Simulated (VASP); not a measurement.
Input of a VASP 6.6.1 run:

The input INCAR:

```
SYSTEM = GaGe
PREC = Accurate
ENCUT = 520
EDIFF = 1E-6
ISMEAR = -1
SIGMA = 0.02
LREAL = .False.
LASPH = .True.
NELM = 150
ALGO = Normal
ISIF = 2
LWAVE = .False.
LCHARG = .True.
MAGMOM = 0 0 0 0 0 0
LORBIT = 11
LSORBIT = .True.
GGA_COMPAT = .False.
LORBMOM = .True.
GGA = B5
ALDAX = 1.0
AGGAX = 1.0
AGGAC = 1.0
ALDAC = 0.0
LVHAR = .True.
NBANDS = 39
KPAR = 4
```

The input KPOINTS:

```
regular mesh
0
Gamma
  8 8 8
  0 0 0
```

File POSCAR:

```
GaGe
1.0
    4.0981702900      0.0000000000      0.0000000000
    2.0490851450      3.5491195802      0.0000000000
    2.0490851450      1.1830398601      3.3461420298
Ge Ga
1 1
Direct
    0.9956399860      0.9913743598      0.0198184740
    0.2456540140      0.2413606402      0.2698045260
```

Potentials or basis: VASP PAW PBE potentials, release 64 (Ge_d, Ga_d).

Launch:

```bash
$ cat potpaw_PBE.64/Ge_d/POTCAR potpaw_PBE.64/Ga_d/POTCAR > POTCAR
$ mpirun -np 4 vasp_ncl > vasp.out
```

(1) What does it give for the net moment?

(2) What does it give for the pressure?

## Answers

(1) 0.00 μB per cell.

(2) 3.4 GPa.

Caveat: the cell differs from its parent crystal (atoms moved at random); the cell stands under pressure; the PAW data sets were made with another functional, which shifts forces and pressure a little.

Time and hardware: the BLYP single point with spin-orbit coupling behind this (2 atoms in its input) took 3.9 min of wall time on 4 MPI ranks of Intel Xeon Platinum 8259CL (Skylake/Cascade Lake). The host was shared, so the time is rough.
